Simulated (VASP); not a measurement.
# AlNi (rocksalt type) (Fm-3m) in VASP: notebook

Runs on AlNi (rocksalt type). Level: PBEsol. Tasks: single point.

All numbers are computed with VASP 6.6.1; they aren't measurements. Logs are shortened: lines on timing, memory, paths and dates and some standing lists are left out, and cuts for length are marked.

### 1 The cell of the first run

Symmetry: Fm-3m, No. 225, cubic system. The conventional cell has a = 3.934 Å, b = 3.934 Å, c = 3.934 Å, α = 90.00°, β = 90.00°, γ = 90.00°. Ni (site symmetry m-3m) has 6 Al at 1.97 Å within 2.6 Å. Within 2.6 Å of Al (site symmetry m-3m) lie 6 Ni at 1.97 Å.

### 2 Single point, PBEsol (7.61 Å³/atom)

File INCAR:

```
SYSTEM = AlNi
PREC     = Accurate       ! precision mode
ENCUT    = 600            ! plane-wave cutoff, eV
EDIFF    = 1E-6           ! SCF threshold, eV
ISMEAR   = -1             ! smearing method
SIGMA    = 0.08           ! smearing width, eV
LREAL    = .False.        ! projectors in reciprocal space
LASPH    = .True.         ! aspherical terms in the spheres
NELM     = 120            ! most SCF steps
ALGO     = Normal         ! electronic algorithm
ISIF     = 2              ! what is computed and relaxed
LWAVE    = .False.        ! write WAVECAR
LCHARG   = .True.         ! write CHGCAR
GGA      = PS             ! functional
LELF     = .True.         ! ELF
LVHAR    = .True.       
NBANDS   = 14             ! bands
GGA_COMPAT= .False.
```

File KPOINTS:

```
Automatic mesh
0
Gamma
  14 14 14
  0 0 0
```

File POSCAR:

```
AlNi
1.0
    0.0000000000      1.9669772598      1.9669772598
    1.9669772598      0.0000000000      1.9669772598
    1.9669772598      1.9669772598      0.0000000000
Ni Al
1 1
Direct
    0.0000000000      0.0000000000      0.0000000000
    0.5000000000      0.5000000000      0.5000000000
```

Potentials or basis: VASP PAW PBE potentials, release 64 (Ni, Al).

Launch:

```bash
$ cat potpaw_PBE.64/Ni/POTCAR potpaw_PBE.64/Al/POTCAR > POTCAR
$ mpirun -np 1 vasp_std > vasp.out
```

OUTCAR:

```text
SYSTEM = AlNi
   PREC = Accurate
   ENCUT = 600
   EDIFF = 1E-6
   ISMEAR = -1
   LREAL = .False.
   LASPH = .True.
   NELM = 120
   ISIF = 2
   GGA = PS

 ion  position               nearest neighbor table
   1  0.000  0.000  0.000-   2 1.97   2 1.97   2 1.97   2 1.97   2 1.97   2 1.97
   2  0.500  0.500  0.500-   1 1.97   1 1.97   1 1.97   1 1.97   1 1.97   1 1.97

  LATTYP: Found a face centered cubic cell.
 ALAT       =     3.9339545196

  Lattice vectors:

 A1 = (   0.0000000000,   1.9669772598,   1.9669772598)
 A2 = (   1.9669772598,   0.0000000000,   1.9669772598)
 A3 = (   1.9669772598,   1.9669772598,   0.0000000000)

Analysis of symmetry for initial positions (statically):
=====================================================================
 Subroutine PRICEL returns:
 Original cell was already a primitive cell.

 Routine SETGRP: Setting up the symmetry group for a
 face centered cubic supercell.

 Subroutine GETGRP returns: Found 48 space group operations
 (whereof 48 operations were pure point group operations)
 out of a pool of 48 trial point group operations.

The static configuration has the point symmetry O_h .

Analysis of symmetry for dynamics (positions and initial velocities):
=====================================================================
 Subroutine PRICEL returns:
 Original cell was already a primitive cell.

 Routine SETGRP: Setting up the symmetry group for a
 face centered cubic supercell.

 Subroutine GETGRP returns: Found 48 space group operations
 (whereof 48 operations were pure point group operations)
 out of a pool of 48 trial point group operations.

The dynamic configuration has the point symmetry O_h .

 Subroutine INISYM returns: Found 48 space group operations
 (whereof 48 operations are pure point group operations),
 and found     1 'primitive' translations

----------------------------------------------------------------------------------------

                                     Primitive cell

  volume of cell :      15.2205

  direct lattice vectors                    reciprocal lattice vectors
     0.000000000  1.966977260  1.966977260    -0.254197143  0.254197143  0.254197143
     1.966977260  0.000000000  1.966977260     0.254197143 -0.254197143  0.254197143
     1.966977260  1.966977260  0.000000000     0.254197143  0.254197143 -0.254197143

  length of vectors
[... 91 lines left out ...]
   TEBEG  =    0.0;   TEEND  =   0.0 temperature during run
   PSTRESS=    0.0 pullay stress
   NELECT =      13.0000    total number of electrons
   NUPDOWN=      -1.0000    fix difference up-down
   EMIN   =  10.00;   EMAX   =-10.00  energy-range for DOS
   EFERMI =   0.00;   METHOD = LEGACY
   ISMEAR =    -1;   SIGMA  =   0.08  broadening in eV -4-tet -1-fermi 0-gaus
   EFERMI_NEDOS =   21; number of points for ismear=-14 and -15
   IALGO  =     38    algorithm
   IMIX   =      4    mixing-type and parameters
     AMIX     =   0.40;   BMIX     =  1.00
     AMIX_MAG =   1.60;   BMIX_MAG =  1.00
  volume/ion in A,a.u.               =       7.61        51.36
  Fermi-wavevector in a.u.,A,eV,Ry     =   1.553269  2.935252 32.826013  2.412644
  Thomas-Fermi vector in A             =   2.657524
   LORBIT       =      0    0 simple, 1 ext, 2 COOP (PROOUT), +10 PAW based schemes
   GGA     = PS    functional components
   LHFCALC =     F    Hartree Fock is set to
   AEXX    =    0.0000 exact exchange contribution
   IVDW    =     0    specifies the selected vdW correction
   LEPSILON=     F    determine dielectric tensor
   LRPA    =     F    only Hartree local field effects (RPA)
 non-spin polarized calculation
  energy-cutoff  :      600.00
  volume of cell :       15.22
 maximum number of plane-waves:       531
 NGX is ok and might be reduce to    24

 number of electron      12.9999993 magnetization

 Free energy of the ion-electron system (eV)
  ---------------------------------------------------
  ext. energy  EPLUGINS =         0.00000000
  ---------------------------------------------------
  free energy    TOTEN  =        -4.39599563 eV

  energy without entropy =       -4.38230701  energy(sigma->0) =       -4.38915132

 E-fermi :  17.8902     XC(G=0): -14.4875

 val. band max:       17.8550374132   @ k =   0.4286   0.1429   0.0000
 cond. band min:      17.8965891967   @ k =  -0.2857   0.4286   0.2143
 fundamental gap:      0.0415517835
 Fermi energy:        17.8902482077

 k-point     1 :       0.0000    0.0000    0.0000
  band No.  band energies     occupation
      1       2.6577      2.00000
      2      12.4237      2.00000
      3      12.4237      2.00000
      4      12.4237      2.00000
      5      12.8680      2.00000
      6      12.8680      2.00000
      7      29.6155      0.00000
      8      29.6155      0.00000
      9      29.6155      0.00000
     10      30.1298      0.00000
     11      31.4722      0.00000
     12      31.4722      0.00000
     13      31.4722      0.00000
     14      38.6830      0.00000
[... 377 lines left out ...]
      1       4.8448      2.00000
      2      11.4400      2.00000
      3      12.2451      2.00000
      4      12.7155      2.00000
      5      13.3057      2.00000
      6      13.5680      2.00000
      7      22.0389      0.00000
      8      24.9433      0.00000
      9      27.3695      0.00000
     10      28.7006      0.00000
     11      31.3772      0.00000
     12      34.6161      0.00000
     13      35.2315      0.00000
     14      38.6265      0.00000

 [... further k-points ...]

------------------------ aborting loop because EDIFF is reached ----------------------------------------

  FORCE on cell =-STRESS in cart. coord.  units (eV):
  Direction    XX          YY          ZZ          XY          YZ          ZX
  --------------------------------------------------------------------------------------
  -------------------------------------------------------------------------------------
  Total       23.9446525     23.9446525     23.9446525      0.0000000      0.0000000      0.0000000
  in kB     2520.5255715   2520.5255715   2520.5255715      0.0000000      0.0000000      0.0000000
  external PRESSURE =    2520.5255715 kB  Pullay stress =       0.0000000 kB

 VOLUME and BASIS-vectors are now :
 -----------------------------------------------------------------------------
  energy-cutoff  :      600.00
  volume of cell :       15.22
      direct lattice vectors                 reciprocal lattice vectors
     0.000000000  1.966977260  1.966977260    -0.254197143  0.254197143  0.254197143
     1.966977260  0.000000000  1.966977260     0.254197143 -0.254197143  0.254197143
     1.966977260  1.966977260  0.000000000     0.254197143  0.254197143 -0.254197143

 POSITION                                       TOTAL-FORCE (eV/Angst)
 -----------------------------------------------------------------------------------
      0.00000      0.00000      0.00000         0.000000      0.000000      0.000000
      1.96698      1.96698      1.96698         0.000000      0.000000      0.000000
 -----------------------------------------------------------------------------------
    total drift:                                0.000000     -0.000000     -0.000000

  FREE ENERGIE OF THE ION-ELECTRON SYSTEM (eV)
  ---------------------------------------------------
  free  energy   TOTEN  =        -4.3959956255 eV

  energy  without entropy=       -4.3823070104  energy(sigma->0) =       -4.38915132
```

OSZICAR:

```text
N       E                     dE             d eps       ncg     rms          rms(c)
DAV:   1     0.571949793746E+02    0.57195E+02   -0.61314E+03  3014   0.125E+03
DAV:   2    -0.290065285739E+01   -0.60096E+02   -0.54584E+02  3218   0.224E+02
DAV:   3    -0.532878052700E+01   -0.24281E+01   -0.24116E+01  3458   0.462E+01
DAV:   4    -0.535845256508E+01   -0.29672E-01   -0.29664E-01  3410   0.470E+00
DAV:   5    -0.535916485443E+01   -0.71229E-03   -0.71228E-03  3528   0.763E-01    0.152E+01
DAV:   6    -0.495203098240E+01    0.40713E+00   -0.79973E+00  3272   0.519E+01    0.598E+00
DAV:   7    -0.448282092288E+01    0.46921E+00   -0.23999E+00  3368   0.299E+01    0.459E+00
DAV:   8    -0.439861285074E+01    0.84208E-01   -0.67710E-02  4346   0.330E+00    0.861E-01
DAV:   9    -0.439597567687E+01    0.26372E-02   -0.74319E-03  4524   0.136E+00    0.361E-01
DAV:  10    -0.439599310709E+01   -0.17430E-04   -0.43789E-04  3852   0.273E-01    0.461E-02
DAV:  11    -0.439599578204E+01   -0.26749E-05   -0.77163E-06  3998   0.357E-02    0.897E-03
DAV:  12    -0.439599562554E+01    0.15650E-06   -0.15718E-07  2260   0.442E-03
   1 F= -.43959956E+01 E0= -.43891513E+01  d E =-.136886E-01
```

It took 23 s on 1 thread of Intel Xeon (Emerald Rapids), shared host; peak memory 0.16 GiB.

What came out:

```
Free energy            : -4.3960 eV
Pressure               : 252.1 GPa
Band gap on the k mesh : zero (an odd number of electrons rules out a gap without spin polarisation)
```

Levels at points of the mesh, in eV from the Fermi level:
```csv
k point,band 4,band 5,band 6,band 7,band 8,band 9
"(0.00, 0.00, 0.00)",-5.47,-5.02,-5.02,11.73,11.73,11.73
"(0.50, 0.00, 0.00)",-5.72,-3.52,-3.52,-1.42,8.11,8.11
"(0.50, 0.50, 0.00)",-4.21,-3.15,-3.15,-0.19,2.34,2.34
```

Caveat: the cell stands under pressure; the PAW data sets were made with another functional, which shifts forces and pressure a little. Spin polarisation is off, so any magnetic state and its effect on volume and gap are missing.

### 3 Single point, PBEsol (13.01 Å³/atom)

This run uses another cell than the first one, of 13.01 Å³/atom.

File INCAR:

```
  ALGO = Normal
  EDIFF = 1E-6
  ENCUT = 600
  GGA = PS
  GGA_COMPAT = False
  ISIF = 2
  ISMEAR = -1
  LASPH = True
  LCHARG = False
  LREAL = False
  LWAVE = False
  NBANDS = 14
  NELM = 120
  PREC = Accurate
  SIGMA = 0.08
```

File KPOINTS:

```
k-points
0
Gamma
  14 14 14
```

File POSCAR:

```
AlNi
1.0
    0.0000000000      2.3517314501      2.3517314501
    2.3517314501      0.0000000000      2.3517314501
    2.3517314501      2.3517314501      0.0000000000
Ni Al
1 1
Direct
    0.0000000000      0.0000000000      0.0000000000
    0.5000000000      0.5000000000      0.5000000000
```

Potentials or basis: VASP PAW PBE potentials, release 64 (Ni, Al).

Launch:

```bash
$ cat potpaw_PBE.64/Ni/POTCAR potpaw_PBE.64/Al/POTCAR > POTCAR
$ mpirun -np 1 vasp_std > vasp.out
```

Wall time 48 s (1 thread of Intel Xeon 8481C, shared host); peak memory 0.19 GiB.

Results (log left out):

```yaml
Free_energy: -10.2112 eV
Pressure: 8.4 GPa
Band_gap_on_the_k_mesh: zero (an odd number of electrons rules out a gap without spin polarisation)
```

Levels at points of the mesh, in eV from the Fermi level:
```
           k point  band 2  band 3  band 4  band 5  band 6  band 7  band 8  band 9  band 10  band 11
(0.00, 0.00, 0.00)   -2.36   -2.36   -2.36   -2.29   -2.29    7.28    7.28    7.28    10.91    10.91
(0.50, 0.00, 0.00)   -5.59   -2.81   -2.81   -1.59   -1.59   -0.86    6.87    6.87     8.52     8.52
(0.50, 0.50, 0.00)   -3.84   -3.28   -1.94   -1.41   -1.41   -0.26    1.78    1.78     6.28     6.62
```

Caveat: the cell stands under pressure; the PAW data sets were made with another functional, which shifts forces and pressure a little.

The gap in the log of VASP goes by the Fermi energy; the results here count the filled bands.